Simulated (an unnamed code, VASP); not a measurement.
One calculation of Hf18GaH9C3O36, two programs

```xyz
67
Lattice="10.7763 0.0000 0.0000 5.3882 9.3326 0.0000 0.0000 0.0000 19.8994" Properties=species:S:1:pos:R:3 pbc="T T T"
Hf   10.7763    2.0739    3.2332
Hf    3.5921    2.0739    3.2332
Hf    7.1842    2.0739    3.2332
Hf   12.5724    5.1848    3.2332
Hf    5.3882    5.1848    3.2332
Hf    8.9803    5.1848    3.2332
Hf   14.3684    8.2956    3.2332
Hf    7.1842    8.2956    3.2332
Hf   10.7763    8.2956    3.2332
Hf   -0.0060   -0.0034    6.0660
Hf    3.5982   -0.0030    6.0661
Hf    7.1843   -0.0049    6.0597
Hf    1.7955    3.1180    6.0659
Hf    5.3585    3.0922    6.0739
Hf    9.0106    3.0943    6.0739
Hf    3.5881    6.2239    6.0597
Hf    7.1829    6.2570    6.0739
Hf   10.7799    6.2241    6.0595
O     3.5688    4.1567    6.8269
O     7.1848    4.1474    6.9220
O    10.7990    4.1562    6.8251
O     5.3695    7.2740    6.8252
O     8.9995    7.2745    6.8272
O    12.5727    7.2589    6.8512
O     1.7962    1.0370    6.8327
O     5.3841    1.0133    6.8253
O     8.9844    1.0128    6.8274
O     0.0000    0.0000    3.9665
O     3.5921    0.0000    3.9665
O     7.1842    0.0000    3.9665
O     1.7960    3.1108    3.9665
O     5.3881    3.1108    3.9665
O     8.9803    3.1108    3.9665
O     3.5921    6.2217    3.9665
O     7.1842    6.2217    3.9665
O    10.7763    6.2217    3.9665
O    10.7701    2.0770    5.3276
O     3.5981    2.0778    5.3277
O     7.1846    2.1014    5.3409
O    12.5724    5.1960    5.3139
O     5.4121    5.1705    5.3412
O     8.9562    5.1715    5.3410
O    14.3587    8.2904    5.3140
O     7.1845    8.2886    5.3277
O    10.7860    8.2900    5.3140
O    12.5724    7.2587    2.5000
O     5.3882    7.2587    2.5000
O     8.9803    7.2587    2.5000
O     8.9803    1.0369    2.5000
O     1.7960    1.0369    2.5000
O     5.3881    1.0369    2.5000
O    10.7763    4.1478    2.5000
O     3.5921    4.1478    2.5000
O     7.1842    4.1478    2.5000
Ga    7.1844    4.1484    9.0549
C     8.9091    3.2123    9.4358
C     7.1334    6.1108    9.4337
C     5.5103    3.1236    9.4347
H     8.9753    2.1964    9.0188
H     9.8013    3.7792    9.1371
H     8.9564    3.0967   10.5307
H     6.1965    6.6003    9.1373
H     7.2122    6.2104   10.5276
H     7.9788    6.6755    9.0151
H     5.3811    3.1470   10.5281
H     5.5571    2.0663    9.1429
H     4.5991    3.5705    9.0115
```

Alike in both runs: task single point; functional PBE; dispersion D3(BJ); k mesh 1 × 1 × 1; occupations gaussian, width 0.03 eV; no spin polarisation.

```csv
,VASP,unnamed code
version,VASP 6.6.1,unnamed code
potentials or method,"VASP PAW PBE potentials, release 64 (Hf_pv, O, Ga_d, C, H)","scalar-relativistic, plane waves, PAW"
plane-wave cutoff (eV),520,550
valence electrons in the cell,430,718
```

The unnamed code gave:

```
rms of the force components (eV/Å) : 0.134
```

Estimate VASP's values.

rms of the force components (eV/Å): 0.148.

Atom by atom the forces differ by 0.060 eV/Å (rms over components). VASP's potentials hold 430 valence electrons a cell and the unnamed code's 718, so a difference there can come from the potentials and not from the codes.

The k mesh is coarse, so the values compare programs but aren't converged. Spin-orbit coupling is off throughout.

Run times:

- unnamed code: 4.3 s of wall time on 1 NVIDIA H100 GPU, with 4 threads of an AMD EPYC 7R13 (Zen 3).

Each run was timed once on a host shared with other jobs, which can slow it. A time includes anything else that the run computed. The unnamed code was a development build. These times show the scale of the cost.
